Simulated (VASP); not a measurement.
# ZnS in VASP: relaxation of the atoms with PBE+D3(BJ)

Aim: the relaxation of the atoms of ZnS with PBE+D3(BJ).

Program: VASP 6.6.1. These are calculated values, not measurements. Logs are shortened: lines on timing, memory, paths and dates and some standing lists are left out, and cuts for length are marked.

### Step 1. The cell of the first run

The cell holds a slab with vacuum, 16 atoms: a = 7.588 Å, b = 6.235 Å, c = 20.381 Å, α = 90.00°, β = 90.00°, γ = 90.00°.

### Step 2. Relaxation of the atoms, PBE+D3(BJ)

Contents of INCAR:

```
SYSTEM = ZnS
PREC = Accurate ; ENCUT = 520
EDIFF = 1E-6 ; ISMEAR = 0
SIGMA = 0.05 ; LREAL = Auto
LASPH = .True. ; NELM = 100
ALGO = Normal ; ISIF = 2
LWAVE = .False. ; LCHARG = .False.
LDIPOL = .True. ; IDIPOL = 3
DIPOL = 0.5 0.5 0.500 ; GGA = PE
IVDW = 12 ; IBRION = 2
NSW = 90 ; EDIFFG = -0.03
LUSENCCL = .False.
```

Contents of KPOINTS:

```
Automatic mesh
0
Gamma
  2 3 1
  0 0 0
```

Contents of POSCAR:

```
ZnS
1.0
    7.5878855742      0.0000000000      0.0000000000
    0.0000000000      6.2354893669      0.0000000000
    0.0000000000      0.0000000000     20.3808677788
Zn S
8 8
Selective dynamics
Direct
    0.5000000000      0.9943873708      0.3925249939  F F F
    0.0000000000      0.9943873708      0.3925249939  F F F
    0.7500000000      0.4943873708      0.4462624969  F F F
    0.2500000000      0.4943873708      0.4462624969  F F F
    0.7500000000      0.9943873708      0.5537375031  T T T
    0.2500000000      0.9943873708      0.5537375031  T T T
    0.0000000000      0.4943873708      0.6074750061  T T T
    0.5000000000      0.4943873708      0.6074750061  T T T
    0.5000000000      0.6206126292      0.3925249939  F F F
    0.0000000000      0.6206126292      0.3925249939  F F F
    0.7500000000      0.1206126292      0.4462624969  F F F
    0.2500000000      0.1206126292      0.4462624969  F F F
    0.7500000000      0.6206126292      0.5537375031  T T T
    0.2500000000      0.6206126292      0.5537375031  T T T
    0.0000000000      0.1206126292      0.6074750061  T T T
    0.5000000000      0.1206126292      0.6074750061  T T T
```

Potentials or basis: VASP PAW PBE potentials, release 64 (Zn, S).

Launch:

```console
> cat potpaw_PBE.64/Zn/POTCAR potpaw_PBE.64/S/POTCAR > POTCAR
> mpirun -np 1 vasp_std > vasp.out
```

OUTCAR:

```text
SYSTEM = ZnS
   PREC = Accurate
   ENCUT = 520
   EDIFF = 1E-6
   ISMEAR = 0
   LREAL = Auto
   LASPH = .True.
   NELM = 100
   ISIF = 2
   GGA = PE
   IVDW = 12
   IBRION = 2
   NSW = 90
   EDIFFG = -0.03
 IVDW          = 12

 ion  position               nearest neighbor table
   1  0.500  0.994  0.393-  11 2.33  12 2.33   9 2.33
   2  0.000  0.994  0.393-  11 2.33  12 2.33  10 2.33
   3  0.750  0.494  0.446-   9 2.33  10 2.33  13 2.33  11 2.33
   4  0.250  0.494  0.446-   9 2.33  10 2.33  14 2.33  12 2.33
   5  0.750  0.994  0.554-  15 2.33  16 2.33  11 2.33  13 2.33
   6  0.250  0.994  0.554-  15 2.33  16 2.33  12 2.33  14 2.33
   7  0.000  0.494  0.607-  13 2.33  14 2.33  15 2.33
   8  0.500  0.494  0.607-  13 2.33  14 2.33  16 2.33
   9  0.500  0.621  0.393-   3 2.33   4 2.33   1 2.33
  10  0.000  0.621  0.393-   3 2.33   4 2.33   2 2.33
  11  0.750  0.121  0.446-   1 2.33   2 2.33   5 2.33   3 2.33
  12  0.250  0.121  0.446-   1 2.33   2 2.33   6 2.33   4 2.33
  13  0.750  0.621  0.554-   7 2.33   8 2.33   3 2.33   5 2.33
  14  0.250  0.621  0.554-   7 2.33   8 2.33   4 2.33   6 2.33
  15  0.000  0.121  0.607-   5 2.33   6 2.33   7 2.33
  16  0.500  0.121  0.607-   5 2.33   6 2.33   8 2.33
[... 8 lines left out ...]
 A1 = (   0.0000000000,  -6.2354893669,   0.0000000000)
 A2 = (   7.5878855742,   0.0000000000,   0.0000000000)
 A3 = (   0.0000000000,   0.0000000000,  20.3808677788)

Analysis of symmetry for initial positions (statically):
=====================================================================
 Subroutine PRICEL returns following result:

  LATTYP: Found a simple orthorhombic cell.
 ALAT       =     3.7939427871
 B/A-ratio  =     1.6435380597
 C/A-ratio  =     5.3719491628
[... 12 lines left out ...]
 Subroutine GETGRP returns: Found  4 space group operations
 (whereof  2 operations were pure point group operations)
 out of a pool of  8 trial point group operations.

The static configuration has the point symmetry C_1h.
 The point group associated with its full space group is C_2v.

Analysis of symmetry for dynamics (positions and initial velocities):
=====================================================================
 Subroutine PRICEL returns following result:

  LATTYP: Found a simple orthorhombic cell.
 ALAT       =     3.7939427871
 B/A-ratio  =     1.6435380597
 C/A-ratio  =     5.3719491628
[... 12 lines left out ...]
 Subroutine GETGRP returns: Found  4 space group operations
 (whereof  2 operations were pure point group operations)
 out of a pool of  8 trial point group operations.

The dynamic configuration has the point symmetry C_1h.
 The point group associated with its full space group is C_2v.

Analysis of constrained symmetry for selective dynamics:
=====================================================================
 Subroutine PRICEL returns following result:

  LATTYP: Found a simple orthorhombic cell.
 ALAT       =     3.7939427871
 B/A-ratio  =     1.6435380597
 C/A-ratio  =     5.3719491628
[... 12 lines left out ...]
 Subroutine GETGRP returns: Found  2 space group operations
 (whereof  2 operations were pure point group operations)
 out of a pool of  8 trial point group operations.

The constrained configuration has the point symmetry C_1h.

 Subroutine INISYM returns: Found  2 space group operations
 (whereof  2 operations are pure point group operations),
 and found     2 'primitive' translations

----------------------------------------------------------------------------------------

                                     Primitive cell

  volume of cell :     482.1520

  direct lattice vectors                    reciprocal lattice vectors
     3.793942787  0.000000000  0.000000000     0.263578039  0.000000000  0.000000000
     0.000000000  6.235489367  0.000000000     0.000000000  0.160372337  0.000000000
     0.000000000  0.000000000 20.380867779     0.000000000  0.000000000  0.049065624

  length of vectors
     3.793942787  6.235489367 20.380867779     0.263578039  0.160372337  0.049065624

  position of ions in fractional coordinates (direct lattice)
     0.000000000  0.994387371  0.392524994
     0.500000000  0.494387371  0.446262497
[... 56 lines left out ...]
   NGX,Y,Z   is equivalent  to a cutoff of  12.27, 12.80, 13.05 a.u.
   NGXF,Y,Z  is equivalent  to a cutoff of  24.54, 25.59, 26.10 a.u.
 SYSTEM =  ZnS
   PREC   = accura    normal or accurate (medium, high low for compatibility)
   ISTART =      0    job   : 0-new  1-cont  2-samecut
   ICHARG =      2    charge: 1-file 2-atom 10-const
   ISPIN  =      1    spin polarized calculation?
   LNONCOLLINEAR =      F non collinear calculations
   LSORBIT =      F    spin-orbit coupling
   LASPH  =      T    aspherical Exc in radial PAW
   ENCUT  =  520.0 eV  38.22 Ry    6.18 a.u.  14.11 11.59 37.89*2*pi/ulx,y,z
   NELM   =    100;   NELMIN=  2; NELMDL= -5     # of ELM steps
   EDIFF  = 0.1E-05   stopping-criterion for ELM
   LREAL  =      T    real-space projection
   EDIFFG = -.3E-01   stopping-criterion for IOM
   NSW    =     90    number of steps for IOM
   IBRION =      2    ionic relax: 0-MD 1-quasi-New 2-CG
   NFREE  =      1    steps in history (QN), initial steepest desc. (CG)
   ISIF   =      2    stress and relaxation
   ISYM   =      2    0-nonsym 1-usesym 2-fastsym
   POTIM  = 0.5000    time-step for ionic-motion
   TEBEG  =    0.0;   TEEND  =   0.0 temperature during run
   PSTRESS=    0.0 pullay stress
   NELECT =     144.0000    total number of electrons
   NUPDOWN=      -1.0000    fix difference up-down
   EMIN   =  10.00;   EMAX   =-10.00  energy-range for DOS
   EFERMI =   0.00;   METHOD = LEGACY
   ISMEAR =     0;   SIGMA  =   0.05  broadening in eV -4-tet -1-fermi 0-gaus
   EFERMI_NEDOS =   21; number of points for ismear=-14 and -15
   IALGO  =     38    algorithm
   IMIX   =      4    mixing-type and parameters
     AMIX     =   0.40;   BMIX     =  1.00
     AMIX_MAG =   1.60;   BMIX_MAG =  1.00
  volume/ion in A,a.u.               =      60.27       406.72
  Fermi-wavevector in a.u.,A,eV,Ry     =   0.868542  1.641307 10.263770  0.754366
  Thomas-Fermi vector in A             =   1.987236
   LORBIT       =      0    0 simple, 1 ext, 2 COOP (PROOUT), +10 PAW based schemes
   GGA     = PE    functional components
   LHFCALC =     F    Hartree Fock is set to
   AEXX    =    0.0000 exact exchange contribution
   IVDW    =    12    specifies the selected vdW correction
   LEPSILON=     F    determine dielectric tensor
   LRPA    =     F    only Hartree local field effects (RPA)
 conjugate gradient relaxation of ions
 non-spin polarized calculation
 Gauss-broadening in eV      SIGMA  =   0.05
  energy-cutoff  :      520.00
  volume of cell :      964.30
 maximum number of plane-waves:     25989
   NGX = 29   NGY = 23   NGZ = 75

--------------------------------------- Ionic step        1  -------------------------------------------

 number of electron     144.0000074 magnetization

 Free energy of the ion-electron system (eV)
  ---------------------------------------------------
  ext. energy  EPLUGINS =         0.00000000
  ---------------------------------------------------
  free energy    TOTEN  =       -50.55436392 eV

  energy without entropy =      -50.55436392  energy(sigma->0) =      -50.55436392

------------------------ aborting loop because EDIFF is reached ----------------------------------------

 vacuum level on the upper side and lower side of the slab       (xc-potential included)        -0.109        -0.109

 Edisp (eV)   -3.45670

 E8    (eV) :    -1.4263

  FORCE on cell =-STRESS in cart. coord.  units (eV):
  Direction    XX          YY          ZZ          XY          YZ          ZX
  --------------------------------------------------------------------------------------
  -------------------------------------------------------------------------------------
  Total      -1.47135    -6.29387    -0.88303     0.00000     0.00001     0.00000
  in kB      -2.44463   -10.45718    -1.46714     0.00000     0.00001     0.00000
  external pressure =       -4.79 kB  Pullay stress =        0.00 kB
[... 31 lines left out ...]
  FREE ENERGIE OF THE ION-ELECTRON SYSTEM (eV)
  ---------------------------------------------------
  free  energy   TOTEN  =       -54.0110607161 eV

  energy  without entropy=      -54.0110607161  energy(sigma->0) =      -54.01106072

 dipolmoment           0.000000      0.000000     -0.000000 electrons x Angstroem

--------------------------------------- Ionic step        2  -------------------------------------------

 number of electron     144.0000061 magnetization

------------------------ aborting loop because EDIFF is reached ----------------------------------------
[... 97 lines left out ...]
  FREE ENERGIE OF THE ION-ELECTRON SYSTEM (eV)
  ---------------------------------------------------
  free  energy   TOTEN  =       -54.6682739348 eV

  energy  without entropy=      -54.6682739348  energy(sigma->0) =      -54.66827393

[... ionic steps 4 to 25 ...]

--------------------------------------- Ionic step       26  -------------------------------------------

 number of electron     144.0000043 magnetization

------------------------ aborting loop because EDIFF is reached ----------------------------------------
[... 103 lines left out ...]
--------------------------------------- Ionic step       28  -------------------------------------------

 number of electron     144.0000045 magnetization

 dipolmoment           0.000000      0.000000      0.145900 electrons x Angstroem

 Free energy of the ion-electron system (eV)
  ---------------------------------------------------
  ext. energy  EPLUGINS =         0.00000000
  ---------------------------------------------------
  free energy    TOTEN  =       -51.47967535 eV

  energy without entropy =      -51.47967535  energy(sigma->0) =      -51.47967535

 E-fermi :  -2.7140     XC(G=0):  -3.7647

 val. band max:       -2.9372406515   @ k =   0.0000   0.0000   0.0000
 cond. band min:      -1.2740030537   @ k =   0.0000   0.0000   0.0000
 fundamental gap:      1.6632375978
 Fermi energy:        -2.7139914463

 k-point     1 :       0.0000    0.0000    0.0000
  band No.  band energies     occupation
      1     -16.0887      2.00000
      2     -15.6239      2.00000
      3     -15.5384      2.00000
      4     -15.2258      2.00000
      5     -14.8928      2.00000
      6     -14.6954      2.00000
[... 337 lines left out ...]
     83       2.6278      0.00000
     84       2.6278      0.00000
 [bands above 84 left out]

------------------------ aborting loop because EDIFF is reached ----------------------------------------

 vacuum level on the upper side and lower side of the slab       (xc-potential included)         0.123        -0.420

 Edisp (eV)   -3.47873

 E8    (eV) :    -1.4366

  FORCE on cell =-STRESS in cart. coord.  units (eV):
  Direction    XX          YY          ZZ          XY          YZ          ZX
  --------------------------------------------------------------------------------------
  -------------------------------------------------------------------------------------
  Total       0.19605    -1.89486    -1.87411     0.00000     1.49528     0.00000
  in kB       0.32573    -3.14828    -3.11381     0.00000     2.48438     0.00000
  external pressure =       -1.98 kB  Pullay stress =        0.00 kB
[... 31 lines left out ...]
  FREE ENERGIE OF THE ION-ELECTRON SYSTEM (eV)
  ---------------------------------------------------
  free  energy   TOTEN  =       -54.9584011239 eV

  energy  without entropy=      -54.9584011239  energy(sigma->0) =      -54.95840112

 reached required accuracy - stopping structural energy minimisation

 vacuum level on the upper side and lower side of the slab         2.661         2.103
```

It took 31 min on 1 × NVIDIA H100 80GB with 1 thread of AMD EPYC 7R13 (Zen 3), shared host; peak memory 1.8 GiB.

What came out:

| Item | Value |
| --- | --- |
| Free energy | -54.9584 eV |
| Energy gained by relaxing | 59.2 meV/atom |
| Ionic steps | 28 |
| Band gap on the k mesh | 1.66 eV |
| Dispersion energy per atom | -0.217 eV |

Step by step:
| step | energy change (eV) | largest force on free atoms (eV/Å) | pressure (GPa) |
| --- | --- | --- | --- |
| 1 | 0.0000 | 1.5054 | -0.48 |
| 2 | -0.3305 | 1.1425 | -0.40 |
| 3 | -0.6572 | 0.8963 | -0.15 |
| 4 | -0.7731 | 0.4287 | -0.23 |
| 5 | -0.7795 | 0.5298 | -0.25 |
| 6 | -0.8494 | 0.3584 | -0.28 |
| 7 | -0.8883 | 0.4541 | -0.35 |
| 8 | -0.9154 | 0.1689 | -0.33 |
| 9 | -0.9154 | 0.1686 | -0.33 |
| 10 | -0.9222 | 0.0964 | -0.30 |
| 11 | -0.9255 | 0.0766 | -0.28 |
| 12 | -0.9289 | 0.0594 | -0.25 |
| 13 | -0.9318 | 0.0788 | -0.22 |
| 14 | -0.9328 | 0.1521 | -0.14 |
| 15 | -0.9332 | 0.1239 | -0.17 |
| 16 | -0.9350 | 0.1009 | -0.17 |
| 17 | -0.9383 | 0.0973 | -0.17 |
| 18 | -0.9356 | 0.2272 | -0.16 |
| 19 | -0.9388 | 0.1345 | -0.17 |
| 20 | -0.9412 | 0.0724 | -0.16 |
| 21 | -0.9419 | 0.0695 | -0.16 |
| 22 | -0.9420 | 0.0803 | -0.15 |
| 23 | -0.9436 | 0.0501 | -0.15 |
| 24 | -0.9443 | 0.0627 | -0.15 |
| 25 | -0.9452 | 0.0430 | -0.16 |
| 26 | -0.9460 | 0.0794 | -0.18 |
| 27 | -0.9468 | 0.0468 | -0.19 |
| 28 | -0.9473 | 0.0117 | -0.20 |

Final structure:
```
CELL_PARAMETERS angstrom
7.58789 0.00000 0.00000
0.00000 6.23549 0.00000
0.00000 0.00000 20.38087
ATOMIC_POSITIONS crystal
Zn 0.50000 0.99439 0.39253
Zn 0.00000 0.99439 0.39253
Zn 0.75000 0.49439 0.44626
Zn 0.25000 0.49439 0.44626
Zn 0.75000 0.98952 0.55869
Zn 0.25000 0.98952 0.55869
Zn 0.00000 0.43402 0.58491
Zn 0.50000 0.43402 0.58491
S 0.50000 0.62061 0.39253
S 0.00000 0.62061 0.39253
S 0.75000 0.12061 0.44626
S 0.25000 0.12061 0.44626
S 0.75000 0.61223 0.55743
S 0.25000 0.61223 0.55743
S 0.00000 0.09301 0.61444
S 0.50000 0.09301 0.61444
```

Levels at points of the mesh, in eV from the valence-band top:
```tsv
k point	band 70	band 71	band 72	band 73	band 74	band 75
(0.00, 0.00, 0.00)	-0.45	-0.37	0.00	1.66	2.35	2.94
(0.50, 0.00, 0.00)	-1.00	-0.47	-0.47	2.21	2.21	3.78
```
